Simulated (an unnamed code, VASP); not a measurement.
# One calculation of Ru, two programs

Contents of POSCAR:

```
Ru
1.0
    2.7023482466      0.0000000000      0.0000000000
   -1.3511741233      2.3403022314      0.0000000000
    0.0000000000      0.0000000000      4.2659655344
Ru
2
Direct
    0.3333333333      0.6666666667      0.2500000000
    0.6666666667      0.3333333333      0.7500000000
```

Contents of INCAR.step1:

```
PREC     = Accurate       # precision mode
ENCUT    = 520            # plane-wave cutoff, eV
ISMEAR   = 0              # smearing method
SIGMA    = 0.1            # smearing width, eV
LREAL    = F              # projectors in reciprocal space
LASPH    = T              # aspherical terms in the spheres
NELM     = 60             # most SCF steps
NBANDS   = 21             # bands
GGA      = PE             # functional
ALGO     = Normal         # electronic algorithm
EDIFF    = 1E-4           # SCF threshold, eV
LWAVE    = T              # write WAVECAR
LCHARG   = F              # write CHGCAR
```

File INCAR.step2:

```
PREC     = Accurate       # precision mode
ENCUT    = 520            # plane-wave cutoff, eV
EDIFF    = 1E-7           # SCF threshold, eV
ISMEAR   = 0              # smearing method
SIGMA    = 0.1            # smearing width, eV
LREAL    = F              # projectors in reciprocal space
LASPH    = T              # aspherical terms in the spheres
NELM     = 60             # most SCF steps
ALGO     = Normal         # electronic algorithm
ISIF     = 2              # what is computed and relaxed
LWAVE    = F              # write WAVECAR
LCHARG   = F              # write CHGCAR
METAGGA  = R2SCAN         # meta-GGA
LMIXTAU  = T            
NBANDS   = 21             # bands
ISTART   = 1
```

KPOINTS

```
Automatic mesh
0
Gamma
  18 18 10
```

Input for the unnamed code:

```yaml
crystal:
  lattice:
    - [2.7023482466, 0.0, 0.0]
    - [-1.3511741233, 2.3403022314, 0.0]
    - [0.0, 0.0, 4.2659655344]
  atoms:
    - { symbol: Ru, position: [0.3333333333, 0.6666666667, 0.25] }
    - { symbol: Ru, position: [0.6666666667, 0.3333333333, 0.75] }
basis:
  ecutwfc: 500
kpoints:
  mp_grid: { grid: [18, 18, 10] }
  band_path:
    path:
      - [[0.0, 0.0, 0.0], [0.5, 0.0, 0.0], [0.33333333, 0.33333333, 0.0], [0.0, 0.0, 0.0], [0.0, 0.0, 0.5], [0.5, 0.0, 0.5], [0.33333333, 0.33333333, 0.5], [0.0, 0.0, 0.5]]
      - [[0.5, 0.0, 0.5], [0.5, 0.0, 0.0]]
      - [[0.33333333, 0.33333333, 0.5], [0.33333333, 0.33333333, 0.0]]
    npoints: 14
hamiltonian:
  xc: r2scan
scf:
  occupations: { method: gaussian, width: 0.1 }
  n_extra_bands: 6
output:
  forces: true
  stress: true
  eigenvalues: true
  populations: true
  dos: { projected: true, de: 0.02, nscf_kmesh: { grid: [27, 27, 15] } }
  bader: true
  write_density: true
  write_potential: true
  elf: true
  volumetric_format: npy
```

Alike in both runs: task single point; functional r2SCAN; k mesh 18 × 18 × 10; occupations gaussian, width 0.1 eV; no spin polarisation.

```csv
,VASP,unnamed code
version,VASP 6.6.1,unnamed code
potentials or method,"VASP PAW PBE potentials, release 64 (Ru_pv)","scalar-relativistic, plane waves, PAW"
plane-wave cutoff (eV),520,500
valence electrons in the cell,28,32
```

The unnamed code gave:

| Quantity | Value |
| --- | --- |
| gap on the k mesh at the Fermi level (eV) | none |
| pressure (GPa) | 0.0 |
| traceless stress, the component that is largest in VASP (GPa) | 0.00 |

Question: What did VASP give for the same quantities?

Answer: gap on the k mesh at the Fermi level (eV): none; pressure (GPa): 1.5; traceless stress, the component that is largest in VASP (GPa): 0.11.

VASP's potentials were made for PBE, not for r2SCAN. A gap of «none» marks a metal or a gap that the smearing closes. The functional is the same, so the differences come from potentials, cutoffs and numerics. VASP's potentials hold 28 valence electrons a cell and the unnamed code's 32, so a difference there can come from the potentials and not from the codes.

Cost of the runs:

|  | unnamed code | VASP |
| --- | --- | --- |
| wall time | 51 s | not given |
| run on | 1 thread | 1 core |
| processor | not recorded | AMD EPYC 7R13 |
| launch command | `dft run input.yaml --threads 1 --pin off --max-ram 2560MiB --backend cpu --events-out ev --progress --plain --runs-dir out` | `mpirun -np 1 vasp_std > vasp.out` |

Each run was timed once on a shared host, so it is rough. A time includes anything else that the run computed. The unnamed code was a development build. These times show the scale of the cost.
